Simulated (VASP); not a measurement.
Here is a VASP 6.6.1 calculation.

File INCAR:

```
PREC = Accurate
ENCUT = 400
EDIFF = 1E-6
ISMEAR = 0
SIGMA = 0.1
LREAL = False
LASPH = True
NELM = 120
ALGO = Normal
ISIF = 2
LWAVE = False
LCHARG = False
GGA = PS
NBANDS = 51
GGA_COMPAT = False
```

File KPOINTS:

```
Automatic mesh
0
Gamma
  2 2 2
```

Contents of POSCAR:

```
Zn
1.0
   -3.1380800000      3.1380800000      3.1380800000
    3.1380800000     -3.1380800000      3.1380800000
    3.1380800000      3.1380800000     -3.1380800000
Zn
7
Direct
   -0.0005197446     -0.0000705846      0.1816392508
   -0.0675430518      0.4528848850     -0.0460442372
    0.0669237241      0.5246730485      0.5337355963
    0.5195632361      0.0678056327      0.0219466999
    0.4591226164     -0.0664422194      0.4664898600
    0.4758098901      0.5417344363      0.0088488821
    0.5466434890      0.4794148014      0.5000506679
```

Potentials or basis: VASP PAW PBE potentials, release 64 (Zn).

The run is started by

```sh
$ cat potpaw_PBE.64/Zn/POTCAR > POTCAR
$ mpirun -np 1 vasp_std > vasp.out
```

Q: Predict the pressure.

A: -7.3 GPa.

Q: What does it give for the band gap on the k mesh?

A: Zero (bands 42 and 43 overlap by 3.17 eV).

Q: What does it give for the largest force?

A: 0.008 eV/Å.

Forces on the atoms (eV/Å):
```
Zn  -0.003 -0.002  0.003
Zn  -0.003  0.006 -0.001
Zn   0.003 -0.004 -0.001
Zn  -0.003 -0.003 -0.004
Zn   0.003  0.001  0.001
Zn  -0.003 -0.003 -0.003
Zn   0.006  0.004  0.004
```

Caveat: the k points lie up to 0.71 Å⁻¹ apart, too coarse for converged energies and pressures of a metal; the PAW data sets were made with another functional, which shifts forces and pressure a little.

The PBEsol single point behind this (7 atoms in its input) needed 60 s (wall time) on one MPI rank of Intel Xeon (Emerald Rapids). The host was shared with other jobs, which can slow a run.
